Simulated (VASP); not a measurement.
Input of a VASP 6.6.1 run:

INCAR

```
  PREC = Accurate
  ENCUT = 520
  EDIFF = 1E-8
  ISMEAR = -1
  SIGMA = 0.03
  LREAL = False
  LASPH = True
  NELM = 100
  ALGO = Normal
  ISIF = 2
  LWAVE = False
  LCHARG = False
  GGA = PE
  LEFG = True
  NBANDS = 10
```

KPOINTS

```
regular mesh
0
Gamma
  11 11 11
```

The input POSCAR:

```
Rb
1.0
    0.0000000000      3.5757758617      3.5757758617
    3.5757758617      0.0000000000      3.5757758617
    3.5757758617      3.5757758617      0.0000000000
Rb
1
Direct
    0.0000000000      0.0000000000      0.0000000000
```

Potentials or basis: VASP PAW PBE potentials, release 64 (Rb_sv).

Launch:

```bash
$ cat potpaw_PBE.64/Rb_sv/POTCAR > POTCAR
$ mpirun -np 1 vasp_std > vasp.out
```

What does it give for the pressure?

0.0 GPa.

Estimate the band gap on the k mesh.

zero (an odd number of electrons rules out a gap without spin polarisation).

Time and hardware: the VASP run behind this took 43 s of wall time on one MPI rank of Intel Xeon Platinum 8488C (Sapphire Rapids). The host was shared with other jobs.
